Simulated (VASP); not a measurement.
# Si30Ge (a cell with a defect) in VASP: single point with PBE

Aim: the single point of Si30Ge (a cell with a defect) with PBE.

Program: VASP 6.6.1. These are calculated values, not measurements. Logs are shortened: lines on timing, memory, paths and dates and some standing lists are left out, and cuts for length are marked.

### Step 1. The cell of the first run

The cell holds a defect, 31 atoms: a = 9.474 Å, b = 9.474 Å, c = 9.474 Å, α = 109.47°, β = 109.47°, γ = 109.47°.

### Step 2. Single point, PBE

File INCAR:

```
SYSTEM = Si30Ge
ALGO     = Normal         ! electronic algorithm
EDIFF    = 1E-6           ! SCF threshold, eV
ENCUT    = 410            ! plane-wave cutoff, eV
GGA      = PE             ! functional
GGA_COMPAT= .FALSE.      
ISIF     = 2              ! what is computed and relaxed
ISMEAR   = -1             ! smearing method
LASPH    = .TRUE.         ! aspherical terms in the spheres
LCHARG   = .FALSE.        ! write CHGCAR
LREAL    = Auto         
LWAVE    = .FALSE.        ! write WAVECAR
NBANDS   = 88             ! bands
NELM     = 120            ! most SCF steps
PREC     = Accurate       ! precision mode
SIGMA    = 0.01           ! smearing width, eV
```

File KPOINTS:

```
k-points
0
G
  1 1 1
  0 0 0
```

File POSCAR:

```
Si30Ge
1.0
   -5.4697269700      5.4697269700      5.4697269700
    5.4697269700     -5.4697269700      5.4697269700
    5.4697269700      5.4697269700     -5.4697269700
Si Ge
30 1
Direct
   -0.0005095318      0.0013843470      0.2508973496
   -0.0004735154      0.2497147495      0.0025036899
   -0.0010467616      0.4993598428      0.7460364150
   -0.0001743231      0.7437455329      0.5004082498
    0.2449533601     -0.0026630214     -0.0017063009
    0.2487396551      0.2507789708      0.7493393221
    0.2488724771      0.7486567469      0.2520064544
    0.4973942968     -0.0028172339      0.7488848205
    0.4910518413      0.2501471294      0.5005098088
    0.4896163949      0.4993247405      0.2523954134
    0.4974136762      0.7478186795     -0.0020233185
    0.7466987881      0.0012895525      0.5001330076
    0.7555857948      0.2550301885      0.2560792353
    0.7459861383      0.4991787552      0.0035999969
    0.7402463637      0.7484640499      0.7496464673
   -0.0023512143     -0.0036246782      0.5001277971
    0.0055816314      0.2505690883      0.2516402569
   -0.0030786729      0.4991693397     -0.0013893747
   -0.0097163899      0.7444280167      0.7454969914
    0.2471840016      0.0018106937      0.2522250210
    0.2470710161      0.2510694789      0.0024583494
    0.2530318255      0.4993797707      0.7504087539
    0.2542048273      0.7481238136      0.5004472828
    0.5008537931      0.0022898766      0.0032457744
    0.4953432804      0.2499383438      0.7487220153
    0.4951165780      0.7474653712      0.2506088526
    0.7445867997     -0.0032777687      0.7496015839
    0.7452111453      0.2543201896      0.5004183052
    0.7441617328      0.4993479592      0.2566107061
    0.7447293114      0.7484745623     -0.0019974489
    0.3723317473      0.4991508744      0.5004935374
```

Potentials or basis: VASP PAW PBE potentials, release 64 (Si, Ge_d).

On the command line:

```sh
$ cat potpaw_PBE.64/Si/POTCAR potpaw_PBE.64/Ge_d/POTCAR > POTCAR
$ mpirun -np 1 vasp_gam > vasp.out
```

OUTCAR:

```text
SYSTEM = Si30Ge
   EDIFF = 1E-6
   ENCUT = 410
   GGA = PE
   ISIF = 2
   ISMEAR = -1
   LASPH = .TRUE.
   LREAL = Auto
   NELM = 120
   PREC = Accurate

 ion  position               nearest neighbor table
   1  0.999  0.001  0.251-  17 2.34  20 2.34  16 2.38  30 2.40
   2  1.000  0.250  0.003-  17 2.34  21 2.34  18 2.38  27 2.40
   3  0.999  0.499  0.746-  28 2.35  19 2.35  22 2.39  18 2.40
   4  1.000  0.744  0.500-  29 2.35  19 2.35  23 2.40  16 2.40
   5  0.245  0.997  0.998-  21 2.38  20 2.38  24 2.39  19 2.40
   6  0.249  0.251  0.749-  22 2.34  25 2.34  16 2.38  21 2.40
[... 22 lines left out ...]
  29  0.744  0.499  0.257-   4 2.35  13 2.35  10 2.40  14 2.40
  30  0.745  0.748  0.998-  15 2.34  11 2.34  14 2.38   1 2.40
  31  0.372  0.499  0.500-  10 2.92  17 2.93  23 2.93   9 2.93  15 2.93  22 2.94

  LATTYP: Found a body centered cubic cell.
 ALAT       =    10.9394539400

  Lattice vectors:

 A1 = (  -5.4697269700,   5.4697269700,   5.4697269700)
 A2 = (   5.4697269700,  -5.4697269700,   5.4697269700)
 A3 = (   5.4697269700,   5.4697269700,  -5.4697269700)

Analysis of symmetry for initial positions (statically):
=====================================================================
 Subroutine PRICEL returns:
 Original cell was already a primitive cell.

 Routine SETGRP: Setting up the symmetry group for a
 body centered cubic supercell.

 Subroutine GETGRP returns: Found  1 space group operations
 (whereof  1 operations were pure point group operations)
 out of a pool of 48 trial point group operations.

The static configuration has the point symmetry C_1 .

Analysis of symmetry for dynamics (positions and initial velocities):
=====================================================================
 Subroutine PRICEL returns:
 Original cell was already a primitive cell.

 Routine SETGRP: Setting up the symmetry group for a
 body centered cubic supercell.

 Subroutine GETGRP returns: Found  1 space group operations
 (whereof  1 operations were pure point group operations)
 out of a pool of 48 trial point group operations.

The dynamic configuration has the point symmetry C_1 .

 Subroutine INISYM returns: Found  1 space group operations
 (whereof  1 operations are pure point group operations),
 and found     1 'primitive' translations

----------------------------------------------------------------------------------------

                                     Primitive cell

  volume of cell :     654.5713

  direct lattice vectors                    reciprocal lattice vectors
    -5.469726970  5.469726970  5.469726970     0.000000000  0.091412241  0.091412241
     5.469726970 -5.469726970  5.469726970     0.091412241  0.000000000  0.091412241
     5.469726970  5.469726970 -5.469726970     0.091412241  0.091412241  0.000000000

  length of vectors
     9.473845016  9.473845016  9.473845016     0.129276431  0.129276431  0.129276431

  position of ions in fractional coordinates (direct lattice)
     0.999490468  0.001384347  0.250897350
     0.999526485  0.249714750  0.002503690
     0.998953238  0.499359843  0.746036415
     0.999825677  0.743745533  0.500408250
     0.244953360  0.997336979  0.998293699
     0.248739655  0.250778971  0.749339322
[... 23 lines left out ...]
     0.744729311  0.748474562  0.998002551
     0.372331747  0.499150874  0.500493537

  ion indices of the primitive-cell ions
   primitive index   ion index
                 1           1
                 2           2
                 3           3
                 4           4
                 5           5
                 6           6
[... 23 lines left out ...]
                30          30
                31          31

----------------------------------------------------------------------------------------

 KPOINTS: k-points

Automatic generation of k-mesh.
 Grid dimensions read from file:
 generate k-points for:    1    1    1

 Generating k-lattice:

  Cartesian coordinates                     Fractional coordinates (reciprocal lattice)
     0.000000000  0.091412241  0.091412241     1.000000000  0.000000000  0.000000000
     0.091412241  0.000000000  0.091412241     0.000000000  1.000000000  0.000000000
     0.091412241  0.091412241  0.000000000     0.000000000  0.000000000  1.000000000

  Length of vectors
     0.129276431  0.129276431  0.129276431

  Shift w.r.t. Gamma in fractional coordinates (k-lattice)
     0.000000000  0.000000000  0.000000000

 Subroutine IBZKPT returns following result:
 ===========================================

 Found      1 irreducible k-points:

 Following reciprocal coordinates:
            Coordinates               Weight
  0.000000  0.000000  0.000000      1.000000
   k-points           NKPTS =      1   k-points in BZ     NKDIM =      1   number of bands    NBANDS=     88
   number of dos      NEDOS =    301   number of ions     NIONS =     31
   total plane-waves  NPLWV = 262144
   dimension x,y,z NGX =    64 NGY =   64 NGZ =   64
   dimension x,y,z NGXF=   128 NGYF=  128 NGZF=  128
   ions per type =              30   1
   NGX,Y,Z   is equivalent  to a cutoff of  11.23, 11.23, 11.23 a.u.
   NGXF,Y,Z  is equivalent  to a cutoff of  22.46, 22.46, 22.46 a.u.
 SYSTEM =  Si30Ge
   PREC   = accura    normal or accurate (medium, high low for compatibility)
   ISTART =      0    job   : 0-new  1-cont  2-samecut
   ICHARG =      2    charge: 1-file 2-atom 10-const
   ISPIN  =      1    spin polarized calculation?
   LNONCOLLINEAR =      F non collinear calculations
   LSORBIT =      F    spin-orbit coupling
   LASPH  =      T    aspherical Exc in radial PAW
   ENCUT  =  410.0 eV  30.13 Ry    5.49 a.u.  15.64 15.64 15.64*2*pi/ulx,y,z
   NELM   =    120;   NELMIN=  2; NELMDL= -5     # of ELM steps
   EDIFF  = 0.1E-05   stopping-criterion for ELM
   LREAL  =      T    real-space projection
   EDIFFG = 0.1E-04   stopping-criterion for IOM
   NSW    =      0    number of steps for IOM
   IBRION =     -1    ionic relax: 0-MD 1-quasi-New 2-CG
   NFREE  =      0    steps in history (QN), initial steepest desc. (CG)
   ISIF   =      2    stress and relaxation
   ISYM   =      2    0-nonsym 1-usesym 2-fastsym
   POTIM  = 0.5000    time-step for ionic-motion
   TEBEG  =    0.0;   TEEND  =   0.0 temperature during run
   PSTRESS=    0.0 pullay stress
   NELECT =     134.0000    total number of electrons
   NUPDOWN=      -1.0000    fix difference up-down
   EMIN   =  10.00;   EMAX   =-10.00  energy-range for DOS
   EFERMI =   0.00;   METHOD = LEGACY
   ISMEAR =    -1;   SIGMA  =   0.01  broadening in eV -4-tet -1-fermi 0-gaus
   EFERMI_NEDOS =   21; number of points for ismear=-14 and -15
   IALGO  =     38    algorithm
   IMIX   =      4    mixing-type and parameters
     AMIX     =   0.40;   BMIX     =  1.00
     AMIX_MAG =   1.60;   BMIX_MAG =  1.00
  volume/ion in A,a.u.               =      21.12       142.49
  Fermi-wavevector in a.u.,A,eV,Ry     =   0.964845  1.823292 12.666010  0.930925
  Thomas-Fermi vector in A             =   2.094511
   LORBIT       =      0    0 simple, 1 ext, 2 COOP (PROOUT), +10 PAW based schemes
   GGA     = PE    functional components
   LHFCALC =     F    Hartree Fock is set to
   AEXX    =    0.0000 exact exchange contribution
   IVDW    =     0    specifies the selected vdW correction
   LEPSILON=     F    determine dielectric tensor
   LRPA    =     F    only Hartree local field effects (RPA)
 non-spin polarized calculation
  energy-cutoff  :      410.00
  volume of cell :      654.57
 maximum number of plane-waves:      6240
 NGX is ok and might be reduce to    64
   NGX = 31   NGY = 31   NGZ = 31

 number of electron     134.0000001 magnetization

 Free energy of the ion-electron system (eV)
  ---------------------------------------------------
  ext. energy  EPLUGINS =         0.00000000
  ---------------------------------------------------
  free energy    TOTEN  =      -160.67913362 eV

  energy without entropy =     -160.67912576  energy(sigma->0) =     -160.67912969

 E-fermi :   5.9499     XC(G=0):  -9.2583

 val. band max:        5.8393297797   @ k =   0.0000   0.0000   0.0000
 cond. band min:       6.0674293911   @ k =   0.0000   0.0000   0.0000
 fundamental gap:      0.2280996113
 Fermi energy:         5.9498851402

 k-point     1 :       0.0000    0.0000    0.0000
  band No.  band energies     occupation
      1     -18.7176      2.00000
      2     -18.7133      2.00000
      3     -18.7132      2.00000
      4     -18.6864      2.00000
      5     -18.6864      2.00000
      6      -6.3666      2.00000
[... 71 lines left out ...]
     78       7.7134      0.00000
     79       7.7141      0.00000
 [bands above 79 left out]

------------------------ aborting loop because EDIFF is reached ----------------------------------------

  FORCE on cell =-STRESS in cart. coord.  units (eV):
  Direction    XX          YY          ZZ          XY          YZ          ZX
  --------------------------------------------------------------------------------------
  -------------------------------------------------------------------------------------
  Total       -5.0541107     -5.0714297     -5.0611171      2.0118256     -2.0109486      1.9679726
  in kB      -12.3708174    -12.4132088    -12.3879667      4.9242940     -4.9221474      4.8169562
  external PRESSURE =     -12.3906643 kB  Pullay stress =       0.0000000 kB

 VOLUME and BASIS-vectors are now :
 -----------------------------------------------------------------------------
  energy-cutoff  :      410.00
  volume of cell :      654.57
      direct lattice vectors                 reciprocal lattice vectors
    -5.469726970  5.469726970  5.469726970     0.000000000  0.091412241  0.091412241
     5.469726970 -5.469726970  5.469726970     0.091412241  0.000000000  0.091412241
     5.469726970  5.469726970 -5.469726970     0.091412241  0.091412241  0.000000000

 POSITION                                       TOTAL-FORCE (eV/Angst)
 -----------------------------------------------------------------------------------
     -4.08703      6.83171      4.10217         0.005559      0.009160     -0.007896
     -4.08757      4.11496      6.81931        -0.003543     -0.003316      0.006855
      1.34798      6.81325      4.11475         0.005647      0.005262     -0.005744
      1.33641      4.13778      6.79976        -0.004414     -0.000542      0.005696
      9.57573      1.34506      1.33460         0.000844      0.000326     -0.001098
      4.10984      4.08753     -1.36645        -0.007684      0.002006      0.000867
[... 23 lines left out ...]
      5.47929      5.43832      2.70862        -0.003704      0.000045     -0.004767
      3.43123      2.04390      2.02921        -0.001350      0.005137      0.003822
 -----------------------------------------------------------------------------------
    total drift:                               -0.006015      0.001150      0.017609

  FREE ENERGIE OF THE ION-ELECTRON SYSTEM (eV)
  ---------------------------------------------------
  free  energy   TOTEN  =      -160.6791336233 eV

  energy  without entropy=     -160.6791257565  energy(sigma->0) =     -160.67912969
```

Wall time 88 s (1 thread of Intel Xeon 8481C, shared host); peak memory 0.51 GiB.

Results:

- Free energy: -160.6791 eV
- Pressure: -1.2 GPa
- Largest force: 0.022 eV/Å

Forces in eV/Å, atoms in the order of the input:
```
Si   0.006  0.009 -0.008
Si  -0.004 -0.003  0.007
Si   0.006  0.005 -0.006
Si  -0.004 -0.001  0.006
Si   0.001  0.000 -0.001
Si  -0.008  0.002  0.001
Si  -0.005 -0.003  0.006
Si   0.007  0.009 -0.007
Si  -0.009  0.002  0.002
Si  -0.002  0.004  0.001
Si  -0.001 -0.001  0.009
Si   0.001  0.002 -0.001
Si  -0.007  0.000  0.004
Si  -0.002  0.001  0.004
Si  -0.001  0.003  0.008
Si   0.002  0.001  0.002
Si   0.002 -0.013 -0.007
Si   0.000  0.001  0.001
Si   0.000 -0.001  0.005
Si   0.001 -0.001 -0.007
Si  -0.007 -0.002 -0.003
Si   0.015  0.001 -0.017
Si   0.004 -0.012 -0.002
Si  -0.003 -0.002 -0.004
Si   0.005  0.001  0.006
Si   0.004  0.000  0.008
Si   0.006 -0.002 -0.002
Si  -0.004 -0.002 -0.001
Si   0.004 -0.003 -0.006
Si  -0.004  0.000 -0.005
Ge  -0.001  0.005  0.004
```

Caveat: the k points lie up to 0.81 Å⁻¹ apart, too coarse for converged energies, forces and pressures.
